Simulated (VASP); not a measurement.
# SrVO3 (Pm-3m) in VASP: single point with PBE

Aim: the single point of SrVO3 with PBE.

Program: VASP 6.6.1. These are calculated values, not measurements. Logs are shortened: lines on timing, memory, paths and dates and some standing lists are left out, and cuts for length are marked.

### Step 1. The cell of the first run

It takes space group Pm-3m (No. 221, cubic). Conventional cell: a = 3.859 Å, b = 3.859 Å, c = 3.859 Å, α = 90.00°, β = 90.00°, γ = 90.00°. Sr (site symmetry m-3m) has 12 O at 2.73 Å and 8 V at 3.34 Å within 3.6 Å. Within 2.6 Å of V (site symmetry m-3m) lie 6 O at 1.93 Å. Within 2.6 Å of O (site symmetry 4/mmm) lie 2 V at 1.93 Å.

### Step 2. Single point, PBE

File INCAR:

```
PREC = Accurate
ENCUT = 600
EDIFF = 1E-6
ISMEAR = 0
SIGMA = 0.1
LREAL = False
LASPH = True
NELM = 120
ALGO = Normal
ISIF = 2
LWAVE = False
LCHARG = False
GGA = PE
NBANDS = 28
GGA_COMPAT = False
```

File KPOINTS:

```
regular mesh
0
Gamma
  10 10 10
```

File POSCAR:

```
SrVO3
1.0
    3.8585533425      0.0000000000      0.0000000000
    0.0000000000      3.8585533425      0.0000000000
    0.0000000000      0.0000000000      3.8585533425
Sr V O
1 1 3
Direct
    0.0000000000      0.0000000000      0.0000000000
    0.5000000000      0.5000000000      0.5000000000
    0.5000000000      0.5000000000      0.0000000000
    0.0000000000      0.5000000000      0.5000000000
    0.5000000000      0.0000000000      0.5000000000
```

Potentials or basis: VASP PAW PBE potentials, release 64 (Sr_sv, V_sv, O).

On the command line:

```console
$ cat potpaw_PBE.64/Sr_sv/POTCAR potpaw_PBE.64/V_sv/POTCAR potpaw_PBE.64/O/POTCAR > POTCAR
$ mpirun -np 1 vasp_std > vasp.out
```

OUTCAR:

```text
PREC = Accurate
   ENCUT = 600
   EDIFF = 1E-6
   ISMEAR = 0
   LREAL = False
   LASPH = True
   NELM = 120
   ISIF = 2
   GGA = PE

 ion  position               nearest neighbor table
   1  0.000  0.000  0.000-   3 2.73   4 2.73   5 2.73   4 2.73   5 2.73   3 2.73   4 2.73   4 2.73
                             3 2.73   5 2.73   5 2.73   3 2.73   2 3.34   2 3.34   2 3.34   2 3.34
   2  0.500  0.500  0.500-   3 1.93   4 1.93   5 1.93   3 1.93   5 1.93   4 1.93   1 3.34   1 3.34
                             1 3.34   1 3.34   1 3.34   1 3.34   1 3.34   1 3.34
   3  0.500  0.500  0.000-   2 1.93   2 1.93   1 2.73   1 2.73   1 2.73   1 2.73
   4  0.000  0.500  0.500-   2 1.93   2 1.93   1 2.73   1 2.73   1 2.73   1 2.73
   5  0.500  0.000  0.500-   2 1.93   2 1.93   1 2.73   1 2.73   1 2.73   1 2.73

  LATTYP: Found a simple cubic cell.
 ALAT       =     3.8585533425

  Lattice vectors:

 A1 = (   3.8585533425,   0.0000000000,   0.0000000000)
 A2 = (   0.0000000000,   3.8585533425,   0.0000000000)
 A3 = (   0.0000000000,   0.0000000000,   3.8585533425)

Analysis of symmetry for initial positions (statically):
=====================================================================
 Subroutine PRICEL returns:
 Original cell was already a primitive cell.

 Routine SETGRP: Setting up the symmetry group for a
 simple cubic supercell.

 Subroutine GETGRP returns: Found 48 space group operations
 (whereof 48 operations were pure point group operations)
 out of a pool of 48 trial point group operations.

The static configuration has the point symmetry O_h .

Analysis of symmetry for dynamics (positions and initial velocities):
=====================================================================
 Subroutine PRICEL returns:
 Original cell was already a primitive cell.

 Routine SETGRP: Setting up the symmetry group for a
 simple cubic supercell.

 Subroutine GETGRP returns: Found 48 space group operations
 (whereof 48 operations were pure point group operations)
 out of a pool of 48 trial point group operations.

The dynamic configuration has the point symmetry O_h .

 Subroutine INISYM returns: Found 48 space group operations
 (whereof 48 operations are pure point group operations),
 and found     1 'primitive' translations

----------------------------------------------------------------------------------------

                                     Primitive cell

  volume of cell :      57.4478

  direct lattice vectors                    reciprocal lattice vectors
     3.858553343  0.000000000  0.000000000     0.259164488  0.000000000  0.000000000
     0.000000000  3.858553343  0.000000000     0.000000000  0.259164488  0.000000000
     0.000000000  0.000000000  3.858553343     0.000000000  0.000000000  0.259164488

  length of vectors
     3.858553343  3.858553343  3.858553343     0.259164488  0.259164488  0.259164488

  position of ions in fractional coordinates (direct lattice)
     0.000000000  0.000000000  0.000000000
     0.500000000  0.500000000  0.500000000
     0.500000000  0.500000000  0.000000000
     0.000000000  0.500000000  0.500000000
     0.500000000  0.000000000  0.500000000

  ion indices of the primitive-cell ions
   primitive index   ion index
                 1           1
                 2           2
                 3           3
                 4           4
                 5           5

----------------------------------------------------------------------------------------

 KPOINTS: regular mesh

Automatic generation of k-mesh.
 Grid dimensions read from file:
 generate k-points for:   10   10   10

 Generating k-lattice:

  Cartesian coordinates                     Fractional coordinates (reciprocal lattice)
     0.025916449  0.000000000  0.000000000     0.100000000  0.000000000  0.000000000
     0.000000000  0.025916449  0.000000000     0.000000000  0.100000000  0.000000000
     0.000000000  0.000000000  0.025916449     0.000000000  0.000000000  0.100000000

  Length of vectors
     0.025916449  0.025916449  0.025916449

  Shift w.r.t. Gamma in fractional coordinates (k-lattice)
     0.000000000  0.000000000  0.000000000

 Subroutine IBZKPT returns following result:
 ===========================================

 Found     56 irreducible k-points:

 Following reciprocal coordinates:
            Coordinates               Weight
  0.000000  0.000000  0.000000      1.000000
  0.100000  0.000000  0.000000      6.000000
  0.200000  0.000000  0.000000      6.000000
  0.300000  0.000000  0.000000      6.000000
  0.400000  0.000000  0.000000      6.000000
  0.500000  0.000000  0.000000      3.000000
[... 16 lines left out ...]
  0.200000  0.100000  0.100000     24.000000
  0.300000  0.100000  0.100000     24.000000
 [... further k-points ...]
   k-points           NKPTS =     56   k-points in BZ     NKDIM =     56   number of bands    NBANDS=     28
   number of dos      NEDOS =    301   number of ions     NIONS =      5
   total plane-waves  NPLWV =  32768
   dimension x,y,z NGX =    32 NGY =   32 NGZ =   32
   dimension x,y,z NGXF=    64 NGYF=   64 NGZF=   64
   ions per type =               1   1   3
   NGX,Y,Z   is equivalent  to a cutoff of  13.79, 13.79, 13.79 a.u.
   NGXF,Y,Z  is equivalent  to a cutoff of  27.57, 27.57, 27.57 a.u.
 SYSTEM =  unknown system
   PREC   = accura    normal or accurate (medium, high low for compatibility)
   ISTART =      0    job   : 0-new  1-cont  2-samecut
   ICHARG =      2    charge: 1-file 2-atom 10-const
   ISPIN  =      1    spin polarized calculation?
   LNONCOLLINEAR =      F non collinear calculations
   LSORBIT =      F    spin-orbit coupling
   LASPH  =      T    aspherical Exc in radial PAW
   ENCUT  =  600.0 eV  44.10 Ry    6.64 a.u.   7.71  7.71  7.71*2*pi/ulx,y,z
   NELM   =    120;   NELMIN=  2; NELMDL= -5     # of ELM steps
   EDIFF  = 0.1E-05   stopping-criterion for ELM
   LREAL  =      F    real-space projection
   EDIFFG = 0.1E-04   stopping-criterion for IOM
   NSW    =      0    number of steps for IOM
   IBRION =     -1    ionic relax: 0-MD 1-quasi-New 2-CG
   NFREE  =      0    steps in history (QN), initial steepest desc. (CG)
   ISIF   =      2    stress and relaxation
   ISYM   =      2    0-nonsym 1-usesym 2-fastsym
   POTIM  = 0.5000    time-step for ionic-motion
   TEBEG  =    0.0;   TEEND  =   0.0 temperature during run
   PSTRESS=    0.0 pullay stress
   NELECT =      41.0000    total number of electrons
   NUPDOWN=      -1.0000    fix difference up-down
   EMIN   =  10.00;   EMAX   =-10.00  energy-range for DOS
   EFERMI =   0.00;   METHOD = LEGACY
   ISMEAR =     0;   SIGMA  =   0.10  broadening in eV -4-tet -1-fermi 0-gaus
   EFERMI_NEDOS =   21; number of points for ismear=-14 and -15
   IALGO  =     38    algorithm
   IMIX   =      4    mixing-type and parameters
     AMIX     =   0.40;   BMIX     =  1.00
     AMIX_MAG =   1.60;   BMIX_MAG =  1.00
  volume/ion in A,a.u.               =      11.49        77.54
  Fermi-wavevector in a.u.,A,eV,Ry     =   1.463002  2.764673 29.121571  2.140375
  Thomas-Fermi vector in A             =   2.579149
   LORBIT       =      0    0 simple, 1 ext, 2 COOP (PROOUT), +10 PAW based schemes
   GGA     = PE    functional components
   LHFCALC =     F    Hartree Fock is set to
   AEXX    =    0.0000 exact exchange contribution
   IVDW    =     0    specifies the selected vdW correction
   LEPSILON=     F    determine dielectric tensor
   LRPA    =     F    only Hartree local field effects (RPA)
 non-spin polarized calculation
 Gauss-broadening in eV      SIGMA  =   0.10
  energy-cutoff  :      600.00
  volume of cell :       57.45
 maximum number of plane-waves:      1936
 NGX is ok and might be reduce to    32
   NGX = 15   NGY = 15   NGZ = 15

 number of electron      40.9999991 magnetization

 Free energy of the ion-electron system (eV)
  ---------------------------------------------------
  ext. energy  EPLUGINS =         0.00000000
  ---------------------------------------------------
  free energy    TOTEN  =       -39.28293196 eV

  energy without entropy =      -39.26770453  energy(sigma->0) =      -39.27531825

 E-fermi :   6.1260     XC(G=0): -11.4995

 val. band max:        6.1033408845   @ k =   0.2000   0.1000   0.1000
 cond. band min:       6.1267961270   @ k =   0.3000   0.2000   0.1000
 fundamental gap:      0.0234552424
 Fermi energy:         6.1259906513

 k-point     1 :       0.0000    0.0000    0.0000
  band No.  band energies     occupation
      1     -59.7159      2.00000
      2     -33.5439      2.00000
      3     -33.5439      2.00000
      4     -33.5439      2.00000
      5     -28.4183      2.00000
      6     -13.5298      2.00000
[... 20 lines left out ...]
     27       9.7368      0.00000
     28      10.8022      0.00000

 k-point     2 :       0.1000    0.0000    0.0000
  band No.  band energies     occupation
      1     -59.7158      2.00000
      2     -33.5471      2.00000
      3     -33.5438      2.00000
      4     -33.5438      2.00000
      5     -28.4154      2.00000
      6     -13.5300      2.00000
[... 20 lines left out ...]
     27       9.9226      0.00000
     28      11.0421      0.00000

 k-point     3 :       0.2000    0.0000    0.0000
  band No.  band energies     occupation
      1     -59.7157      2.00000
      2     -33.5556      2.00000
      3     -33.5434      2.00000
      4     -33.5434      2.00000
      5     -28.4079      2.00000
      6     -13.5504      2.00000
[... 20 lines left out ...]
     27      10.4049      0.00000
     28      11.7116      0.00000

 k-point     4 :       0.3000    0.0000    0.0000
  band No.  band energies     occupation
      1     -59.7155      2.00000
      2     -33.5659      2.00000
      3     -33.5430      2.00000
      4     -33.5430      2.00000
      5     -28.3986      2.00000
      6     -13.6090      2.00000
[... 578 lines left out ...]
     27      10.2433      0.00000
     28      11.4031      0.00000

 k-point    23 :       0.2000    0.1000    0.1000
  band No.  band energies     occupation
      1     -59.7155      2.00000
      2     -33.5552      2.00000
      3     -33.5465      2.00000
      4     -33.5464      2.00000
      5     -28.4028      2.00000
      6     -13.5042      2.00000
[... 20 lines left out ...]
     27      10.6943      0.00000
     28      11.8615      0.00000

 k-point    24 :       0.3000    0.1000    0.1000
  band No.  band energies     occupation
      1     -59.7153      2.00000
      2     -33.5655      2.00000
      3     -33.5460      2.00000
      4     -33.5459      2.00000
      5     -28.3940      2.00000
      6     -13.5285      2.00000
[... 20 lines left out ...]
     27      11.3275      0.00000
     28      12.5095      0.00000

 [... further k-points ...]

------------------------ aborting loop because EDIFF is reached ----------------------------------------

  FORCE on cell =-STRESS in cart. coord.  units (eV):
  Direction    XX          YY          ZZ          XY          YZ          ZX
  --------------------------------------------------------------------------------------
  -------------------------------------------------------------------------------------
  Total        0.2207214      0.2207214      0.2207214      0.0000000      0.0000000      0.0000000
  in kB        6.1557576      6.1557576      6.1557576      0.0000000      0.0000000      0.0000000
  external PRESSURE =       6.1557576 kB  Pullay stress =       0.0000000 kB

 VOLUME and BASIS-vectors are now :
 -----------------------------------------------------------------------------
  energy-cutoff  :      600.00
  volume of cell :       57.45
      direct lattice vectors                 reciprocal lattice vectors
     3.858553343  0.000000000  0.000000000     0.259164488  0.000000000  0.000000000
     0.000000000  3.858553343  0.000000000     0.000000000  0.259164488  0.000000000
     0.000000000  0.000000000  3.858553343     0.000000000  0.000000000  0.259164488

 POSITION                                       TOTAL-FORCE (eV/Angst)
 -----------------------------------------------------------------------------------
      0.00000      0.00000      0.00000         0.000000      0.000000      0.000000
      1.92928      1.92928      1.92928         0.000000      0.000000      0.000000
      1.92928      1.92928      0.00000         0.000000      0.000000      0.000000
      0.00000      1.92928      1.92928         0.000000      0.000000      0.000000
      1.92928      0.00000      1.92928         0.000000      0.000000      0.000000
 -----------------------------------------------------------------------------------
    total drift:                                0.000000     -0.000000     -0.000000

  FREE ENERGIE OF THE ION-ELECTRON SYSTEM (eV)
  ---------------------------------------------------
  free  energy   TOTEN  =       -39.2829319617 eV

  energy  without entropy=      -39.2677045317  energy(sigma->0) =      -39.27531825
```

Run time: 77 s. Hardware: 1 thread of Intel Xeon 8481C, shared host; peak memory 0.25 GiB.

Results:

```yaml
Free_energy: -39.2829 eV
Pressure: 0.6 GPa
Band_gap_on_the_k_mesh: zero (an odd number of electrons rules out a gap without spin polarisation)
```

Levels at points of the mesh, in eV from the Fermi level:
| k point | band 17 | band 18 | band 19 | band 20 | band 21 | band 22 | band 23 | band 24 |
| --- | --- | --- | --- | --- | --- | --- | --- | --- |
| (0.00, 0.00, 0.00) | -3.17 | -2.36 | -2.36 | -2.36 | -0.91 | -0.91 | -0.91 | 1.27 |
| (0.50, 0.00, 0.00) | -4.47 | -4.01 | -2.80 | -2.80 | -0.79 | 0.97 | 0.97 | 1.28 |
| (0.50, 0.50, 0.00) | -4.05 | -3.56 | -3.56 | -2.07 | 0.95 | 0.95 | 1.31 | 2.27 |
| (0.50, 0.50, 0.50) | -5.81 | -1.97 | -1.97 | -1.97 | 1.53 | 1.53 | 1.53 | 5.22 |

Caveat: an odd number of electrons without spin polarisation forces a metal; a magnetic or distorted state may lie lower; the run has no spin polarisation; semilocal functionals often make such compounds metallic where correlation or magnetic order opens a gap, which also shifts bond lengths.

The gap in the log of VASP goes by the Fermi energy; the results here count the filled bands.